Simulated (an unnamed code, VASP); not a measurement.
Given: the input of a run of VASP 6.6.1 on Ga2O3.

INCAR

```
  ALGO = Normal
  EDIFF = 1E-7
  ENCUT = 520
  GGA = RE
  ISIF = 2
  ISMEAR = -1
  IVDW = 12
  LASPH = T
  LCHARG = F
  LREAL = F
  LWAVE = F
  NBANDS = 55
  NELM = 100
  PREC = Accurate
  SIGMA = 0.05
```

File KPOINTS:

```
k-points
0
Gamma
  9 9 5
```

The input POSCAR:

```
Ga2O3
1.0
    6.1070000000     -1.5185500000      0.0000000000
    6.1070000000      1.5185500000      0.0000000000
   -1.3859888959      0.0000000000      5.6300087380
Ga O
4 6
Direct
    0.3413400000      0.3413400000      0.6859800000
    0.6586600000      0.6586600000      0.3140200000
    0.9095000000      0.9095000000      0.2054000000
    0.0905000000      0.0905000000      0.7946000000
    0.5041000000      0.5041000000      0.7434000000
    0.4959000000      0.4959000000      0.2566000000
    0.8267000000      0.8267000000      0.4368000000
    0.1733000000      0.1733000000      0.5632000000
    0.8355000000      0.8355000000      0.8902000000
    0.1645000000      0.1645000000      0.1098000000
```

Potentials or basis: VASP PAW PBE potentials, release 64 (Ga_d, O).

Run with:

```sh
$ cat potpaw_PBE.64/Ga_d/POTCAR potpaw_PBE.64/O/POTCAR > POTCAR
$ mpirun -np 1 vasp_std > vasp.out
```

Question: Translate it to the unnamed code. Potentials there: unnamed-code PAW.

Answer: As run (the cutoff follows the program's own potentials):

Contents of input.yaml:

```yaml
crystal:
  lattice:
    - [6.107, -1.51855, 0.0]
    - [6.107, 1.51855, 0.0]
    - [-1.3859888959, 0.0, 5.630008738]
  atoms:
    - { symbol: Ga, position: [0.34134, 0.34134, 0.68598] }
    - { symbol: Ga, position: [0.65866, 0.65866, 0.31402] }
    - { symbol: Ga, position: [0.9095, 0.9095, 0.2054] }
    - { symbol: Ga, position: [0.0905, 0.0905, 0.7946] }
    - { symbol: O, position: [0.5041, 0.5041, 0.7434] }
    - { symbol: O, position: [0.4959, 0.4959, 0.2566] }
    - { symbol: O, position: [0.8267, 0.8267, 0.4368] }
    - { symbol: O, position: [0.1733, 0.1733, 0.5632] }
    - { symbol: O, position: [0.8355, 0.8355, 0.8902] }
    - { symbol: O, position: [0.1645, 0.1645, 0.1098] }
hamiltonian:
  xc: revpbe
  pseudopotentials: { kind: paw }
  dispersion: d3bj
kpoints:
  mp_grid: { grid: [9, 9, 5] }
scf:
  occupations: { method: fermi_dirac, width: 0.05 }
output:
  forces: true
  stress: true
  eigenvalues: true
```

Potentials or basis: unnamed-code PAW.

Run with:

```sh
$ dft run input.yaml --threads 2 --pin off --max-ram 5120MiB --backend cpu --events-out ev --progress --plain --runs-dir out
```

Both were run:

|  | VASP | unnamed code | unnamed code less VASP |
| --- | --- | --- | --- |
| gap on the k mesh at the Fermi level (eV) | 2.50 | 2.51 | +0.009 |
| least direct gap on the mesh (eV) | 2.52 | 2.53 | +0.006 |
| pressure (GPa) | 7.3 | 7.0 | -0.38 |
| traceless stress, the component that is largest in VASP (GPa) | 0.75 | 0.67 | -0.084 |
| rms of the force components (eV/Å) | 0.103 | 0.101 | -0.0013 |

VASP's potentials were made for PBE, not for revPBE. Atom by atom the forces differ by 0.017 eV/Å (rms over components).

Noted on the unnamed code's run: odd divisions of the mesh miss points on the zone boundary, where band edges often lie, so the gap on the mesh can be too wide.

Cost of the runs:

- unnamed code: 13 s of wall time on 2 threads of an Intel Xeon at 2.6 GHz (Ice Lake), started by `dft run input.yaml --threads 2 --pin off --max-ram 5120MiB --backend cpu --events-out ev --progress --plain --runs-dir out`.

Each time is that of a single run on a shared host, so it is rough. A run may also have computed things that aren't shown. The unnamed code was a development build. These times show the scale of the cost.
